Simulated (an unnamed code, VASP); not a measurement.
Mo in VASP and in the unnamed code

```
Mo
1.0
     2.73551    0.00000    0.00000
    -1.36776    2.36902    0.00000
     0.00000    0.00000    2.61906
Mo
1
Direct
  0.00000 0.00000 0.50000
```

Change from the starting cell: strain +0.000 along x and y, +0.025 along z, atoms carried along.

Alike in both runs: task single point; functional PBEsol; k mesh 18 × 18 × 18; occupations gaussian, width 0.15 eV; no spin polarisation.

|  | VASP | unnamed code |
| --- | --- | --- |
| version | VASP 6.6.1 | unnamed code |
| potentials or method | VASP PAW PBE potentials, release 64 (Mo_sv) | scalar-relativistic, plane waves, PAW |
| plane-wave cutoff (eV) | 520 | 420 |
| valence electrons in the cell | 14 | 14 |

|  | VASP | unnamed code | unnamed code less VASP |
| --- | --- | --- | --- |
| gap on the k mesh at the Fermi level (eV) | none | none | - |
| pressure (GPa) | -8.0 | -8.4 | -0.44 |
| traceless stress, the component that is largest in VASP (GPa) | -9.44 | -9.45 | -0.018 |

VASP's potentials were made for PBE, not for PBEsol. A gap of «none» marks a metal or a gap that the smearing closes.

How long it took:

- unnamed code: 4.1 s of wall time on 1 thread of an Arm Neoverse V1, started by `dft run input.yaml --threads 1 --pin off --max-ram 2560MiB --backend cpu --events-out ev --progress --plain --runs-dir out`.

Each time is that of a single run on a shared host, so it is rough. A run may also have computed things that aren't shown. The unnamed code was a development build. These times show the scale of the cost.
